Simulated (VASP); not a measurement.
# TaN (Cm) in VASP: further runs, part 2 of 2

VASP 6.6.1. The steps go on from the part before.

## (5) Single point, r2SCAN

The input, POSCAR:

```
TaN
1.0
    2.9379988584      0.0000000000      0.0000000000
   -1.4689994292      2.5443816477      0.0000000000
    0.0000000000      0.0000000000      2.8830000000
Ta N
1 1
Direct
    0.3295897449      0.6591794897      0.4943846173
    0.0000000000      0.0000000000      0.0000000000
```

The input, INCAR.step1:

```
SYSTEM = TaN
ALGO     = Normal         ! electronic algorithm
EDIFF    = 1E-4           ! SCF threshold, eV
ENCUT    = 520            ! plane-wave cutoff, eV
GGA      = PE             ! functional
ISMEAR   = 0              ! smearing method
LASPH    = .TRUE.         ! aspherical terms in the spheres
LCHARG   = .FALSE.        ! write CHGCAR
LREAL    = .FALSE.        ! projectors in reciprocal space
LWAVE    = .TRUE.         ! write WAVECAR
NBANDS   = 15             ! bands
NELM     = 80             ! most SCF steps
PREC     = Accurate       ! precision mode
SIGMA    = 0.15           ! smearing width, eV
```

The input, INCAR.step2:

```
SYSTEM = TaN
ALGO     = Normal         ! electronic algorithm
EDIFF    = 1E-6           ! SCF threshold, eV
ENCUT    = 520            ! plane-wave cutoff, eV
ISIF     = 2              ! what is computed and relaxed
ISMEAR   = 0              ! smearing method
ISTART   = 1            
LASPH    = .TRUE.         ! aspherical terms in the spheres
LCHARG   = .FALSE.        ! write CHGCAR
LMIXTAU  = .TRUE.       
LREAL    = .FALSE.        ! projectors in reciprocal space
LWAVE    = .FALSE.        ! write WAVECAR
METAGGA  = R2SCAN         ! meta-GGA
NBANDS   = 15             ! bands
NELM     = 80             ! most SCF steps
PREC     = Accurate       ! precision mode
SIGMA    = 0.15           ! smearing width, eV
```

The input, KPOINTS:

```
k-points
0
G
  18 18 16
  0 0 0
```

Potentials or basis: VASP PAW PBE potentials, release 64 (Ta_pv, N).

Run with:

```console
$ cat potpaw_PBE.64/Ta_pv/POTCAR potpaw_PBE.64/N/POTCAR > POTCAR
$ cp INCAR.step1 INCAR
$ mpirun -np 1 vasp_std > vasp.out
$ cp INCAR.step2 INCAR
$ mpirun -np 1 vasp_std > vasp.out
```

OUTCAR:

```text
SYSTEM = TaN
   EDIFF = 1E-6
   ENCUT = 520
   ISIF = 2
   ISMEAR = 0
   ISTART = 1
   LASPH = .TRUE.
   LREAL = .FALSE.
   METAGGA = R2SCAN
   NELM = 80
   PREC = Accurate

 ion  position               nearest neighbor table
   1  0.330  0.659  0.494-   2 2.20   2 2.22   2 2.22   2 2.22   2 2.24   2 2.24
   2  0.000  0.000  0.000-   1 2.20   1 2.22   1 2.22   1 2.22   1 2.24   1 2.24

  LATTYP: Found a hexagonal cell.
 ALAT       =     2.9379988584
 C/A-ratio  =     0.9812801635

  Lattice vectors:

 A1 = (   2.9379988584,   0.0000000000,   0.0000000000)
 A2 = (  -1.4689994292,   2.5443816477,   0.0000000000)
 A3 = (   0.0000000000,   0.0000000000,   2.8830000000)

Analysis of symmetry for initial positions (statically):
=====================================================================
 Subroutine PRICEL returns:
 Original cell was already a primitive cell.

 Routine SETGRP: Setting up the symmetry group for a
 hexagonal supercell.

 Subroutine GETGRP returns: Found  2 space group operations
 (whereof  2 operations were pure point group operations)
 out of a pool of 24 trial point group operations.

The static configuration has the point symmetry C_1h.

[... 175 lines left out ...]
      6       3.3995      2.00000
      7       3.8187      2.00000
      8       5.0866      2.00000
      9      10.6921      0.00000
     10      11.8901      0.00000
     11      12.0543      0.00000
     12      12.4334      0.00000
     13      12.4801      0.00000
     14      18.8262      0.00000
[... 401 lines left out ...]
      2     -27.8859      2.00000
      3     -27.7133      2.00000
      4     -10.1651      2.00000
      5       2.2830      2.00000
      6       3.7132      2.00000
      7       4.3041      2.00000
      8       4.5641      2.00000
      9      11.1735      0.00000
     10      11.9254      0.00000
     11      12.1713      0.00000
     12      12.3053      0.00000
     13      13.0190      0.00000
     14      18.8262      0.00000
     15      22.0873      0.00000

 [... further k-points ...]

------------------------ aborting loop because EDIFF is reached ----------------------------------------

  FORCE on cell =-STRESS in cart. coord.  units (eV):
  Direction    XX          YY          ZZ          XY          YZ          ZX
  --------------------------------------------------------------------------------------
  -------------------------------------------------------------------------------------
  Total        0.1219938      0.1826808      0.2964770      0.0000000      0.0156281      0.0000000
  in kB        9.0692178     13.5807873     22.0405791      0.0000000      1.1618153      0.0000000
  external PRESSURE =      14.8968614 kB  Pullay stress =       0.0000000 kB

 VOLUME and BASIS-vectors are now :
 -----------------------------------------------------------------------------
  energy-cutoff  :      520.00
  volume of cell :       21.55
      direct lattice vectors                 reciprocal lattice vectors
     2.937998858  0.000000000  0.000000000     0.340367729  0.196511400  0.000000000
    -1.468999429  2.544381648  0.000000000     0.000000000  0.393022800  0.000000000
     0.000000000  0.000000000  2.883000000     0.000000000  0.000000000  0.346860909

 POSITION                                       TOTAL-FORCE (eV/Angst)
 -----------------------------------------------------------------------------------
      0.00000      1.67720      1.42531        -0.000000      0.259316      0.232166
      0.00000      0.00000      0.00000         0.000000     -0.259316     -0.232166
 -----------------------------------------------------------------------------------
    total drift:                                0.000000     -0.000182     -0.000460

  FREE ENERGIE OF THE ION-ELECTRON SYSTEM (eV)
  ---------------------------------------------------
  free  energy   TOTEN  =       -60.3914812728 eV

  energy  without entropy=      -60.3909320583  energy(sigma->0) =      -60.39120667
```

OUTCAR.step1:

```text
SYSTEM = TaN
   EDIFF = 1E-4
   ENCUT = 520
   GGA = PE
   ISMEAR = 0
   LASPH = .TRUE.
   LREAL = .FALSE.
[... 654 lines left out ...]
      0.00000      1.67720      1.42531        -0.000000      0.254502      0.233235
      0.00000      0.00000      0.00000         0.000000     -0.254502     -0.233235
 -----------------------------------------------------------------------------------
    total drift:                               -0.000000      0.000180     -0.000011

  FREE ENERGIE OF THE ION-ELECTRON SYSTEM (eV)
  ---------------------------------------------------
  free  energy   TOTEN  =       -22.4362642673 eV

  energy  without entropy=      -22.4356093633  energy(sigma->0) =      -22.43593682
```

It took 15 min on 1 thread of Intel Xeon Platinum 8259CL at 2.50GHz (Skylake/Cascade Lake), shared host; peak memory 0.53 GiB.

What came out:

```
Free energy            : -60.3915 eV
Pressure               : 1.5 GPa
Largest force          : 0.348 eV/Å
Band gap on the k mesh : zero (bands 8 and 9 overlap by 0.42 eV)
```

Forces on the atoms (eV/Å):
```
Ta   0.000  0.259  0.232
N    0.000 -0.259 -0.232
```

Caveat: the cell differs from its parent crystal (all Ta atoms moved +0.025 Å, as atom 1 towards its neighbour atom 2 (N) at 2.226 Å); the PAW data sets were made with another functional, which shifts forces and pressure a little; spin-orbit coupling is left out, which moves the levels of the heavy elements.

## (6) Summary

| cell | gap on the mesh (eV) | pressure (GPa) | largest force (eV/Å) |
| --- | --- | --- | --- |
| as given, atomic positions A | none | 3.1 | 1.38 |
| as given, atomic positions B | none | 2.4 | 1.06 |
| as given, atomic positions C | none | 1.8 | 0.69 |
| as given, atomic positions D | none | 1.5 | 0.35 |

Alike in all rows: task single point; level r2SCAN; potentials or basis VASP PAW PBE potentials, release 64 (Ta_pv, N); no spin polarisation; k mesh 18 × 18 × 16; cutoff (eV) 520; smearing gaussian 0.15 eV.

Caveats: the PAW data sets were made with another functional, which shifts forces and pressure a little; spin-orbit coupling is left out, which moves the levels of the heavy elements; the cell stands under pressure (at least some runs).

Absolute energies hang on the potentials; compare differences alone.
